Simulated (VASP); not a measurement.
# Si in VASP: a series of runs

The runs below take Si through single point, with PBE.

Program: VASP 6.6.1. These are calculated values, not measurements. Logs are shortened: lines on timing, memory, paths and dates and some standing lists are left out, and cuts for length are marked.

## (1) The cell of the first run

The typed cell holds 9 atoms: a = 6.753 Å, b = 6.753 Å, c = 4.122 Å, α = 90.00°, β = 90.00°, γ = 120.00°.

The cell was generated, and may not be a known phase.

## (2) Single point, PBE

INCAR reads:

```
  PREC = Accurate
  ENCUT = 500
  EDIFF = 1E-6
  ISMEAR = 0
  SIGMA = 0.1
  LREAL = False
  LASPH = True
  NELM = 120
  ALGO = Normal
  ISIF = 2
  LWAVE = False
  LCHARG = True
  GGA = PE
  LELF = True
  LVHAR = True
  NBANDS = 28
  GGA_COMPAT = False
```

KPOINTS reads:

```
Automatic mesh
0
Gamma
  3 3 4
```

POSCAR reads:

```
Si
1.0
    6.7531608795      0.0000000031      0.0000000000
   -3.3765804424      5.8484088760      0.0000000000
    0.0000000000      0.0000000000      4.1216168895
Si
9
Direct
    0.8332253947      0.6666923744      0.1667272104
    0.3333076256      0.1665330203      0.8333938771
    0.8334669797      0.1667746053      0.5000605437
    0.6666923744      0.8332253947      0.8332727896
    0.1665330203      0.3333076256      0.1666061229
    0.1667746053      0.8334669797      0.4999394563
    0.5001029033      0.0000000000      0.1666666667
    0.0000000000      0.5001029033      0.8333333333
    0.4998970967      0.4998970967      0.5000000000
```

Potentials or basis: VASP PAW PBE potentials, release 64 (Si).

Command:

```
> cat potpaw_PBE.64/Si/POTCAR > POTCAR
> mpirun -np 1 vasp_std > vasp.out
```

OUTCAR:

```text
PREC = Accurate
   ENCUT = 500
   EDIFF = 1E-6
   ISMEAR = 0
   LREAL = False
   LASPH = True
   NELM = 120
   ISIF = 2
   GGA = PE

 ion  position               nearest neighbor table
   1  0.833  0.667  0.167-   4 2.38   9 2.38   8 2.39   6 2.39
   2  0.333  0.167  0.833-   6 2.38   7 2.38   9 2.39   5 2.39
   3  0.833  0.167  0.500-   5 2.38   8 2.38   7 2.39   4 2.39
   4  0.667  0.833  0.833-   1 2.38   9 2.38   7 2.39   3 2.39
   5  0.167  0.333  0.167-   3 2.38   8 2.38   9 2.39   2 2.39
   6  0.167  0.833  0.500-   2 2.38   7 2.38   8 2.39   1 2.39
   7  0.500  0.000  0.167-   2 2.38   6 2.38   3 2.39   4 2.39
   8  0.000  0.500  0.833-   5 2.38   3 2.38   6 2.39   1 2.39
   9  0.500  0.500  0.500-   1 2.38   4 2.38   5 2.39   2 2.39

  LATTYP: Found a hexagonal cell.
 ALAT       =     6.7531608795
 C/A-ratio  =     0.6103241079

  Lattice vectors:

 A1 = (   6.7531608795,   0.0000000031,   0.0000000000)
 A2 = (  -3.3765804424,   5.8484088760,   0.0000000000)
 A3 = (   0.0000000000,   0.0000000000,   4.1216168895)

Analysis of symmetry for initial positions (statically):
=====================================================================
 Subroutine PRICEL returns:
 Original cell was already a primitive cell.

 Routine SETGRP: Setting up the symmetry group for a
 hexagonal supercell.

 Subroutine GETGRP returns: Found  6 space group operations
 (whereof  2 operations were pure point group operations)
 out of a pool of 24 trial point group operations.

The static configuration has the point symmetry C_2 .
 The point group associated with its full space group is D_3 .

Analysis of symmetry for dynamics (positions and initial velocities):
=====================================================================
 Subroutine PRICEL returns:
 Original cell was already a primitive cell.

 Routine SETGRP: Setting up the symmetry group for a
 hexagonal supercell.

 Subroutine GETGRP returns: Found  6 space group operations
 (whereof  2 operations were pure point group operations)
 out of a pool of 24 trial point group operations.

The dynamic configuration has the point symmetry C_2 .
 The point group associated with its full space group is D_3 .

 Subroutine INISYM returns: Found  6 space group operations
[... 97 lines left out ...]
   LREAL  =      F    real-space projection
   EDIFFG = 0.1E-04   stopping-criterion for IOM
   NSW    =      0    number of steps for IOM
   IBRION =     -1    ionic relax: 0-MD 1-quasi-New 2-CG
   NFREE  =      0    steps in history (QN), initial steepest desc. (CG)
   ISIF   =      2    stress and relaxation
   ISYM   =      2    0-nonsym 1-usesym 2-fastsym
   POTIM  = 0.5000    time-step for ionic-motion
   TEBEG  =    0.0;   TEEND  =   0.0 temperature during run
   PSTRESS=    0.0 pullay stress
   NELECT =      36.0000    total number of electrons
   NUPDOWN=      -1.0000    fix difference up-down
   EMIN   =  10.00;   EMAX   =-10.00  energy-range for DOS
   EFERMI =   0.00;   METHOD = LEGACY
   ISMEAR =     0;   SIGMA  =   0.10  broadening in eV -4-tet -1-fermi 0-gaus
   EFERMI_NEDOS =   21; number of points for ismear=-14 and -15
   IALGO  =     38    algorithm
   IMIX   =      4    mixing-type and parameters
     AMIX     =   0.40;   BMIX     =  1.00
     AMIX_MAG =   1.60;   BMIX_MAG =  1.00
  volume/ion in A,a.u.               =      18.09       122.06
  Fermi-wavevector in a.u.,A,eV,Ry     =   0.990007  1.870842 13.335254  0.980113
  Thomas-Fermi vector in A             =   2.121646
   LORBIT       =      0    0 simple, 1 ext, 2 COOP (PROOUT), +10 PAW based schemes
   GGA     = PE    functional components
   LHFCALC =     F    Hartree Fock is set to
   AEXX    =    0.0000 exact exchange contribution
   IVDW    =     0    specifies the selected vdW correction
   LEPSILON=     F    determine dielectric tensor
   LRPA    =     F    only Hartree local field effects (RPA)
 non-spin polarized calculation
 Gauss-broadening in eV      SIGMA  =   0.10
  energy-cutoff  :      500.00
  volume of cell :      162.78
 maximum number of plane-waves:      4179
 NGX is ok and might be reduce to    50

 number of electron      35.9999998 magnetization

 Free energy of the ion-electron system (eV)
  ---------------------------------------------------
  ext. energy  EPLUGINS =         0.00000000
  ---------------------------------------------------
  free energy    TOTEN  =       -46.93480987 eV

  energy without entropy =      -46.93029434  energy(sigma->0) =      -46.93255211

 E-fermi :   7.3980     XC(G=0): -10.0306

 val. band max:        6.8635303190   @ k =   0.0000   0.0000   0.5000
 cond. band min:       7.4192558902   @ k =   0.0000   0.0000   0.0000
 fundamental gap:      0.5557255712
 Fermi energy:         7.3979994665

 k-point     1 :       0.0000    0.0000    0.0000
  band No.  band energies     occupation
      1      -5.5784      2.00000
      2      -2.3234      2.00000
      3      -2.3234      2.00000
      4      -2.3189      2.00000
      5      -2.3189      2.00000
      6       0.5877      2.00000
[... 299 lines left out ...]
     27      12.0992      0.00000
     28      13.9008      0.00000

------------------------ aborting loop because EDIFF is reached ----------------------------------------

  FORCE on cell =-STRESS in cart. coord.  units (eV):
  Direction    XX          YY          ZZ          XY          YZ          ZX
  --------------------------------------------------------------------------------------
  -------------------------------------------------------------------------------------
  Total        0.2024641      0.2024641      0.0438775      0.0000000     -0.0000000      0.0000000
  in kB        1.9927197      1.9927197      0.4318570      0.0000000     -0.0000000      0.0000000
  external PRESSURE =       1.4724321 kB  Pullay stress =       0.0000000 kB

 VOLUME and BASIS-vectors are now :
 -----------------------------------------------------------------------------
  energy-cutoff  :      500.00
  volume of cell :      162.78
      direct lattice vectors                 reciprocal lattice vectors
     6.753160880  0.000000003  0.000000000     0.148078806  0.085493339  0.000000000
    -3.376580442  5.848408876  0.000000000    -0.000000000  0.170986677  0.000000000
     0.000000000  0.000000000  4.121616890     0.000000000  0.000000000  0.242623229

 POSITION                                       TOTAL-FORCE (eV/Angst)
 -----------------------------------------------------------------------------------
      3.37576      3.89909      0.68719         0.011386     -0.001508      0.002665
      1.68857      0.97395      3.43493        -0.004386      0.010614      0.002665
      5.06541      0.97537      2.06106        -0.006999     -0.009106      0.002665
      1.68883      4.87304      3.43443        -0.006999      0.009106     -0.002665
     -0.00082      1.94932      0.68669         0.011386      0.001508     -0.002665
     -1.68801      4.87446      2.06056        -0.004386     -0.010614     -0.002665
      3.37728      0.00000      0.68694         0.002202      0.000000     -0.000000
     -1.68864      2.92481      3.43468        -0.001101      0.001907     -0.000000
      1.68794      2.92360      2.06081        -0.001101     -0.001907     -0.000000
 -----------------------------------------------------------------------------------
    total drift:                                0.000000     -0.000000      0.000000

  FREE ENERGIE OF THE ION-ELECTRON SYSTEM (eV)
  ---------------------------------------------------
  free  energy   TOTEN  =       -46.9348098746 eV

  energy  without entropy=      -46.9302943449  energy(sigma->0) =      -46.93255211
```

OSZICAR:

```text
N       E                     dE             d eps       ncg     rms          rms(c)
DAV:   1     0.686908531180E+02    0.68691E+02   -0.13594E+04   560   0.104E+03
DAV:   2    -0.418509558518E+02   -0.11054E+03   -0.10566E+03   708   0.150E+02
DAV:   3    -0.473317142789E+02   -0.54808E+01   -0.54090E+01   744   0.300E+01
DAV:   4    -0.474039124283E+02   -0.72198E-01   -0.72087E-01   688   0.433E+00
DAV:   5    -0.474050622727E+02   -0.11498E-02   -0.11495E-02   720   0.522E-01    0.970E+00
DAV:   6    -0.470878470934E+02    0.31722E+00   -0.16385E-01   688   0.149E+00    0.581E+00
DAV:   7    -0.469355876124E+02    0.15226E+00   -0.31730E-01   652   0.217E+00    0.318E-01
DAV:   8    -0.469347172147E+02    0.87040E-03   -0.24521E-02   652   0.670E-01    0.162E-01
DAV:   9    -0.469348112267E+02   -0.94012E-04   -0.52308E-04   728   0.120E-01    0.124E-01
DAV:  10    -0.469348122394E+02   -0.10126E-05   -0.44932E-05   692   0.284E-02    0.135E-02
DAV:  11    -0.469348098901E+02    0.23492E-05   -0.44613E-06   720   0.819E-03    0.849E-03
DAV:  12    -0.469348098746E+02    0.15509E-07   -0.47359E-07   420   0.339E-03
   1 F= -.46934810E+02 E0= -.46932552E+02  d E =-.451553E-02
```

It used 38 s of CPU time on 1 thread of Intel(R) Xeon(R) Processor (Emerald Rapids), on a shared host.

What came out:

```yaml
Free_energy: -46.9348 eV
Pressure: 0.1 GPa
Largest_force: 0.012 eV/Å
Band_gap_on_the_k_mesh: zero (bands 18 and 19 overlap by 0.04 eV)
```

Forces in eV/Å, atoms in the order of the input:
```
Si   0.011 -0.002  0.003
Si  -0.004  0.011  0.003
Si  -0.007 -0.009  0.003
Si  -0.007  0.009 -0.003
Si   0.011  0.002 -0.003
Si  -0.004 -0.011 -0.003
Si   0.002  0.000  0.000
Si  -0.001  0.002  0.000
Si  -0.001 -0.002  0.000
```

Stress tensor (GPa, compression positive):
```
0.20 0.00 0.00
0.00 0.20 0.00
0.00 0.00 0.04
```

Levels at points of the mesh, in eV from the Fermi level:
| k point | band 15 | band 16 | band 17 | band 18 | band 19 | band 20 | band 21 | band 22 |
| --- | --- | --- | --- | --- | --- | --- | --- | --- |
| (0.00, 0.00, 0.00) | -1.89 | -1.89 | -0.81 | -0.81 | 0.02 | 0.02 | 0.81 | 0.81 |
| (0.00, 0.00, 0.50) | -1.76 | -1.76 | -0.53 | 0.06 | 1.50 | 2.24 | 2.24 | 2.47 |

Caveat: the k points lie up to 0.38 Å⁻¹ apart; semilocal functionals underestimate gaps, and a narrow one can read as zero.

## (3) Single point, PBE

INCAR reads:

```
  ALGO = Normal
  EDIFF = 1E-6
  ENCUT = 500
  GGA = PE
  GGA_COMPAT = F
  ISIF = 2
  ISMEAR = 0
  LASPH = T
  LCHARG = T
  LELF = T
  LREAL = F
  LVHAR = T
  LWAVE = F
  NBANDS = 13
  NELM = 120
  PREC = Accurate
  SIGMA = 0.1
```

KPOINTS reads:

```
k-points
0
Gamma
  12 12 12
```

POSCAR reads:

```
Si
1.0
    3.9052774492      0.0000000000      0.0000000000
   -1.9526387246      3.3820694799      0.0000000000
    0.0000000000      0.0000000000      4.1169094229
Si
3
Direct
    0.5000000000      0.5000000000      0.8333333333
    0.5000000000      0.0000000000      0.5000000000
    0.0000000000      0.5000000000      0.1666666667
```

Potentials or basis: VASP PAW PBE potentials, release 64 (Si).

Command:

```
> cat potpaw_PBE.64/Si/POTCAR > POTCAR
> mpirun -np 1 vasp_std > vasp.out
```

Run time: 44 s. Hardware: 1 thread of Intel Xeon (Emerald Rapids), shared host; peak memory 0.2 GiB.

Results (log left out):

```
Free energy            : -15.6677 eV
Pressure               : -0.1 GPa
Band gap on the k mesh : zero (bands 6 and 7 overlap by 0.19 eV)
```

Levels at points of the mesh, in eV from the Fermi level:
```tsv
k point	band 3	band 4	band 5	band 6	band 7	band 8	band 9	band 10
(0.00, 0.00, 0.00)	-5.08	-3.28	-0.69	-0.69	0.92	0.92	3.62	5.03
(0.50, 0.00, 0.00)	-4.37	-3.14	-2.77	-1.87	0.02	0.56	4.31	4.96
(0.00, 0.00, 0.50)	-1.64	-1.64	-0.41	0.20	1.61	2.36	2.36	2.60
(0.50, 0.00, 0.50)	-7.81	-5.83	-2.15	-1.72	0.01	0.56	6.50	7.25
```

Caveat: semilocal functionals underestimate gaps, and a narrow one can read as zero.

The gap in the log of VASP goes by the Fermi energy; the results here count the filled bands.